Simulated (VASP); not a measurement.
# ZnIr (P-6m2) in VASP: single point with LDA

Aim: the single point of ZnIr with LDA.

All numbers are computed with VASP 6.6.1; they aren't measurements. Logs are shortened: lines on timing, memory, paths and dates and some standing lists are left out, and cuts for length are marked.

**1. The cell of the first run**

Symmetry: P-6m2, No. 187, hexagonal system. Conventional cell: a = 2.777 Å, b = 2.777 Å, c = 4.164 Å, α = 90.00°, β = 90.00°, γ = 120.00°. Within 3.5 Å of Zn (site symmetry -6m2) lie 6 Ir at 2.63 Å and 6 Zn at 2.78 Å. Within 3.5 Å of Ir (site symmetry -6m2) lie 6 Zn at 2.63 Å and 6 Ir at 2.78 Å.

**2. Single point, LDA**

POSCAR

```
ZnIr
1.0
    2.7771790596      0.0000000000      0.0000000000
   -1.3885895298      2.4051076165      0.0000000000
    0.0000000000      0.0000000000      4.1638620700
Zn Ir
1 1
Direct
    0.6666666667      0.3333333333      0.5000000000
    0.0000000000      0.0000000000      0.0000000000
```

INCAR.step1

```
SYSTEM = ZnIr
PREC = Accurate
ENCUT = 400
EDIFF = 1E-6
ISMEAR = -1
SIGMA = 0.03
LREAL = .FALSE.
LASPH = .TRUE.
NELM = 120
ALGO = Normal
ISIF = 2
LWAVE = .FALSE.
LCHARG = .TRUE.
LMAXMIX = 4
GGA = CA
NBANDS = 18
GGA_COMPAT = .FALSE.
NEDOS = 2001
LORBIT = 11
```

KPOINTS.step1

```
regular mesh
0
G
  14 14 8
  0 0 0
```

INCAR.step2

```
SYSTEM = ZnIr
PREC = Accurate
ENCUT = 400
EDIFF = 1E-6
ISMEAR = -5
SIGMA = 0.03
LREAL = .FALSE.
LASPH = .TRUE.
NELM = 120
ALGO = Normal
ISIF = 2
LWAVE = .FALSE.
LCHARG = .FALSE.
LMAXMIX = 4
GGA = CA
LORBIT = 11
NEDOS = 2001
ICHARG = 11
GGA_COMPAT = .FALSE.
```

KPOINTS.step2

```
regular mesh
0
G
  21 21 12
  0 0 0
```

Potentials or basis: VASP PAW LDA potentials, release 64 (Zn, Ir).

Launch:

```
$ cat potpaw_LDA.64/Zn/POTCAR potpaw_LDA.64/Ir/POTCAR > POTCAR
$ cp INCAR.step1 INCAR
$ cp KPOINTS.step1 KPOINTS
$ mpirun -np 1 vasp_std > vasp.out
$ cp INCAR.step2 INCAR
$ cp KPOINTS.step2 KPOINTS
$ mpirun -np 1 vasp_std > vasp.out
```

OUTCAR:

```text
SYSTEM = ZnIr
   PREC = Accurate
   ENCUT = 400
   EDIFF = 1E-6
   ISMEAR = -5
   LREAL = .FALSE.
   LASPH = .TRUE.
   NELM = 120
   ISIF = 2
   GGA = CA
   LORBIT = 11
   ICHARG = 11

 ion  position               nearest neighbor table
   1  0.667  0.333  0.500-   2 2.63   2 2.63   2 2.63   2 2.63   2 2.63   2 2.63
   2  0.000  0.000  0.000-   1 2.63   1 2.63   1 2.63   1 2.63   1 2.63   1 2.63

  LATTYP: Found a hexagonal cell.
 ALAT       =     2.7771790596
 C/A-ratio  =     1.4993135050

  Lattice vectors:

 A1 = (   2.7771790596,   0.0000000000,   0.0000000000)
 A2 = (  -1.3885895298,   2.4051076165,   0.0000000000)
 A3 = (   0.0000000000,   0.0000000000,   4.1638620700)

Analysis of symmetry for initial positions (statically):
=====================================================================
 Subroutine PRICEL returns:
 Original cell was already a primitive cell.

 Routine SETGRP: Setting up the symmetry group for a
 hexagonal supercell.

 Subroutine GETGRP returns: Found 12 space group operations
 (whereof 12 operations were pure point group operations)
 out of a pool of 24 trial point group operations.

The static configuration has the point symmetry D_3h.

Analysis of symmetry for dynamics (positions and initial velocities):
=====================================================================
 Subroutine PRICEL returns:
 Original cell was already a primitive cell.

 Routine SETGRP: Setting up the symmetry group for a
 hexagonal supercell.

 Subroutine GETGRP returns: Found 12 space group operations
 (whereof 12 operations were pure point group operations)
 out of a pool of 24 trial point group operations.

The dynamic configuration has the point symmetry D_3h.

 Subroutine INISYM returns: Found 12 space group operations
 (whereof 12 operations are pure point group operations),
 and found     1 'primitive' translations

----------------------------------------------------------------------------------------

                                     Primitive cell

  volume of cell :      27.8122

  direct lattice vectors                    reciprocal lattice vectors
     2.777179060  0.000000000  0.000000000     0.360077611  0.207890905  0.000000000
    -1.388589530  2.405107617  0.000000000     0.000000000  0.415781811  0.000000000
     0.000000000  0.000000000  4.163862070     0.000000000  0.000000000  0.240161654

  length of vectors
     2.777179060  2.777179060  4.163862070     0.415781811  0.415781811  0.240161654

  position of ions in fractional coordinates (direct lattice)
     0.666666667  0.333333333  0.500000000
     0.000000000  0.000000000  0.000000000

  ion indices of the primitive-cell ions
   primitive index   ion index
                 1           1
                 2           2

----------------------------------------------------------------------------------------

 KPOINTS: regular mesh

Automatic generation of k-mesh.
 Grid dimensions read from file:
 generate k-points for:   21   21   12

 Generating k-lattice:

  Cartesian coordinates                     Fractional coordinates (reciprocal lattice)
     0.017146553  0.009899567  0.000000000     0.047619048  0.000000000  0.000000000
     0.000000000  0.019799134  0.000000000     0.000000000  0.047619048  0.000000000
     0.000000000  0.000000000  0.020013471     0.000000000  0.000000000  0.083333333

  Length of vectors
     0.019799134  0.019799134  0.020013471

  Shift w.r.t. Gamma in fractional coordinates (k-lattice)
     0.000000000  0.000000000  0.000000000

 TETIRR: Found   5376 inequivalent tetrahedra from    31752

 Subroutine IBZKPT returns following result:
 ===========================================

 Found    336 irreducible k-points:

 Following reciprocal coordinates:
            Coordinates               Weight
  0.000000  0.000000  0.000000      1.000000
  0.047619  0.000000  0.000000      6.000000
  0.095238  0.000000  0.000000      6.000000
  0.142857 -0.000000  0.000000      6.000000
  0.190476  0.000000  0.000000      6.000000
  0.238095  0.000000  0.000000      6.000000
[... 16 lines left out ...]
  0.142857  0.095238  0.000000     12.000000
  0.190476  0.095238  0.000000     12.000000
 [... further k-points ...]
   k-points           NKPTS =    336   k-points in BZ     NKDIM =    336   number of bands    NBANDS=     14
   number of dos      NEDOS =   2001   number of ions     NIONS =      2
   total plane-waves  NPLWV =   9072
   dimension x,y,z NGX =    18 NGY =   18 NGZ =   28
   dimension x,y,z NGXF=    36 NGYF=   36 NGZF=   56
   ions per type =               1   1
   NGX,Y,Z   is equivalent  to a cutoff of  10.78, 10.78, 11.18 a.u.
   NGXF,Y,Z  is equivalent  to a cutoff of  21.55, 21.55, 22.36 a.u.
 SYSTEM =  ZnIr
   PREC   = accura    normal or accurate (medium, high low for compatibility)
   ISTART =      0    job   : 0-new  1-cont  2-samecut
   ICHARG =     11    charge: 1-file 2-atom 10-const
   ISPIN  =      1    spin polarized calculation?
   LNONCOLLINEAR =      F non collinear calculations
   LSORBIT =      F    spin-orbit coupling
   LASPH  =      T    aspherical Exc in radial PAW
   ENCUT  =  400.0 eV  29.40 Ry    5.42 a.u.   4.53  4.53  6.79*2*pi/ulx,y,z
   NELM   =    120;   NELMIN=  2; NELMDL=  0     # of ELM steps
   EDIFF  = 0.1E-05   stopping-criterion for ELM
   LREAL  =      F    real-space projection
   EDIFFG = 0.1E-04   stopping-criterion for IOM
   NSW    =      0    number of steps for IOM
   IBRION =     -1    ionic relax: 0-MD 1-quasi-New 2-CG
   NFREE  =      0    steps in history (QN), initial steepest desc. (CG)
   ISIF   =      2    stress and relaxation
   ISYM   =      2    0-nonsym 1-usesym 2-fastsym
   POTIM  = 0.5000    time-step for ionic-motion
   TEBEG  =    0.0;   TEEND  =   0.0 temperature during run
   PSTRESS=    0.0 pullay stress
   NELECT =      21.0000    total number of electrons
   NUPDOWN=      -1.0000    fix difference up-down
   EMIN   =  10.00;   EMAX   =-10.00  energy-range for DOS
   EFERMI =   0.00;   METHOD = LEGACY
   ISMEAR =    -5;   SIGMA  =   0.03  broadening in eV -4-tet -1-fermi 0-gaus
   EFERMI_NEDOS =   21; number of points for ismear=-14 and -15
   IALGO  =     38    algorithm
   IMIX   =      4    mixing-type and parameters
     AMIX     =   0.40;   BMIX     =  1.00
     AMIX_MAG =   1.60;   BMIX_MAG =  1.00
  volume/ion in A,a.u.               =      13.91        93.84
  Fermi-wavevector in a.u.,A,eV,Ry     =   1.490744  2.817097 30.236460  2.222317
  Thomas-Fermi vector in A             =   2.603487
   LORBIT       =     11    0 simple, 1 ext, 2 COOP (PROOUT), +10 PAW based schemes
   GGA     = CA    functional components
   LHFCALC =     F    Hartree Fock is set to
   AEXX    =    0.0000 exact exchange contribution
   IVDW    =     0    specifies the selected vdW correction
   LEPSILON=     F    determine dielectric tensor
   LRPA    =     F    only Hartree local field effects (RPA)
 non-spin polarized calculation
 Fermi weights with tetrahedron method with Bloechl corrections
  energy-cutoff  :      400.00
  volume of cell :       27.81
 maximum number of plane-waves:       523
 NGX is ok and might be reduce to    18

 number of electron      21.0000027 magnetization

 Free energy of the ion-electron system (eV)
  ---------------------------------------------------
  ext. energy  EPLUGINS =         0.00000000
  ---------------------------------------------------
  free energy    TOTEN  =       -12.54849615 eV

  energy without entropy =      -12.54849615  energy(sigma->0) =      -12.54849615

 E-fermi :   6.2904     XC(G=0): -13.3277

 val. band max:        6.2913404267   @ k =   0.2857   0.0476   0.3333
 cond. band min:       6.2274265930   @ k =   0.2857   0.1905   0.5000
 fundamental gap:     -0.0639138337
 Fermi energy:         6.2903746521

 k-point     1 :       0.0000    0.0000    0.0000
  band No.  band energies     occupation
      1      -4.1815      2.00000
      2      -1.6001      2.00000
      3      -0.8516      2.00000
      4      -0.8516      2.00000
      5      -0.5145      2.00000
      6      -0.5145      2.00000
      7       1.3540      2.00000
      8       3.6345      2.00000
      9       3.6346      2.00000
     10       5.6662      2.00000
     11       6.2625      2.00000
     12       6.2625      0.10451
     13      11.8499      0.00000
     14      21.3115      0.00000

 k-point     2 :       0.0476    0.0000    0.0000
  band No.  band energies     occupation
      1      -4.1097      2.00000
      2      -1.5747      2.00000
      3      -0.8611      2.00000
      4      -0.8383      2.00000
      5      -0.5287      2.00000
      6      -0.5194      2.00000
      7       1.4011      2.00000
      8       3.5838      2.00000
      9       3.7015      2.00000
     10       5.1960      2.00000
     11       6.2490      2.00000
     12       6.7878     -0.01378
     13      11.8511      0.00000
     14      21.2481      0.00000

 k-point     3 :       0.0952    0.0000    0.0000
  band No.  band energies     occupation
      1      -3.8975      2.00000
      2      -1.5057      2.00000
      3      -0.8866      2.00000
      4      -0.7992      2.00000
      5      -0.5710      2.00000
      6      -0.5342      2.00000
      7       1.5399      2.00000
      8       3.4479      2.00000
      9       3.8999      2.00000
     10       4.5764      2.00000
     11       6.2100      2.00000
     12       7.5715      0.00000
     13      11.8542      0.00000
     14      20.1399      0.00000

 k-point     4 :       0.1429   -0.0000    0.0000
  band No.  band energies     occupation
      1      -3.5552      2.00000
      2      -1.4127      2.00000
      3      -0.9173      2.00000
      4      -0.7376      2.00000
      5      -0.6387      2.00000
      6      -0.5575      2.00000
      7       1.7530      2.00000
      8       3.2803      2.00000
      9       4.0082      2.00000
     10       4.2229      2.00000
     11       6.1499      2.00000
     12       8.4099      0.00000
     13      11.8570      0.00000
     14      18.4072      0.00000

 k-point     5 :       0.1905    0.0000    0.0000
  band No.  band energies     occupation
      1      -3.1022      2.00000
      2      -1.3294      2.00000
      3      -0.9277      2.00000
      4      -0.7273      2.00000
      5      -0.6579      2.00000
      6      -0.5872      2.00000
      7       1.9688      2.00000
      8       3.1945      2.00000
      9       3.5100      2.00000
     10       4.6580      2.00000
     11       6.0752      2.00000
[... 276 lines left out ...]
 k-point    22 :       0.0952    0.0952    0.0000
  band No.  band energies     occupation
      1      -3.3549      2.00000
      2      -1.3610      2.00000
      3      -0.9511      2.00000
      4      -0.6865      2.00000
      5      -0.6738      2.00000
      6      -0.5750      2.00000
      7       1.8982      2.00000
      8       3.1292      2.00000
      9       3.7822      2.00000
     10       4.4626      2.00000
     11       6.0816      2.00000
     12       8.8329      0.00000
     13      11.8618      0.00000
     14      18.2445      0.00000

 k-point    23 :       0.1429    0.0952    0.0000
  band No.  band energies     occupation
      1      -2.9109      2.00000
      2      -1.2773      2.00000
      3      -0.9846      2.00000
      4      -0.7562      2.00000
      5      -0.6074      2.00000
      6      -0.5895      2.00000
      7       2.1612      2.00000
      8       2.9635      2.00000
      9       3.3804      2.00000
     10       4.9416      2.00000
     11       5.9727      2.00000
     12       9.6437      0.00000
     13      11.8665      0.00000
     14      16.6759      0.00000

 k-point    24 :       0.1905    0.0952    0.0000
  band No.  band energies     occupation
      1      -2.3949      2.00000
      2      -1.2345      2.00000
      3      -0.9689      2.00000
      4      -0.8531      2.00000
      5      -0.6431      2.00000
      6      -0.4669      2.00000
      7       2.2676      2.00000
      8       3.0293      2.00000
      9       3.0523      2.00000
     10       5.5125      2.00000
     11       5.8504      2.00000
     12      10.5024      0.00000
     13      11.8577      0.00000
     14      15.0818      0.00000

 [... further k-points ...]

------------------------ aborting loop because EDIFF is reached ----------------------------------------

  FORCE on cell =-STRESS in cart. coord.  units (eV):
  Direction    XX          YY          ZZ          XY          YZ          ZX
  --------------------------------------------------------------------------------------
  -------------------------------------------------------------------------------------
  Total       -1.5797924     -1.5797924     -1.3374120     -0.0000000     -0.0000000     -0.0000000
  in kB      -91.0072236    -91.0072236    -77.0443994     -0.0000000     -0.0000000     -0.0000000
  external PRESSURE =     -86.3529488 kB  Pullay stress =       0.0000000 kB

 VOLUME and BASIS-vectors are now :
 -----------------------------------------------------------------------------
  energy-cutoff  :      400.00
  volume of cell :       27.81
      direct lattice vectors                 reciprocal lattice vectors
     2.777179060  0.000000000  0.000000000     0.360077611  0.207890905  0.000000000
    -1.388589530  2.405107617  0.000000000     0.000000000  0.415781811  0.000000000
     0.000000000  0.000000000  4.163862070     0.000000000  0.000000000  0.240161654

 POSITION                                       TOTAL-FORCE (eV/Angst)
 -----------------------------------------------------------------------------------
      1.38859      0.80170      2.08193         0.000000     -0.000000      0.000000
      0.00000      0.00000      0.00000        -0.000000      0.000000      0.000000
 -----------------------------------------------------------------------------------
    total drift:                               -0.004486      0.002590      0.000000

  FREE ENERGIE OF THE ION-ELECTRON SYSTEM (eV)
  ---------------------------------------------------
  free  energy   TOTEN  =       -12.5484961539 eV

  energy  without entropy=      -12.5484961539  energy(sigma->0) =      -12.54849615

 total charge

# of ion       s       p       d       tot
------------------------------------------
    1        0.595   0.543   9.777  10.916
    2        0.635   0.606   7.097   8.338
--------------------------------------------------
tot          1.230   1.150  16.874  19.254
```

Run time: 68 s. Hardware: 1 thread of Intel Xeon 8481C, shared host; peak memory 0.22 GiB.

What came out:

```yaml
Valence_electrons_inside_the_program's_atomic_spheres: Zn 10.92; Ir 8.34
```

Caveat: spin-orbit coupling is left out, which moves the levels of the heavy elements.
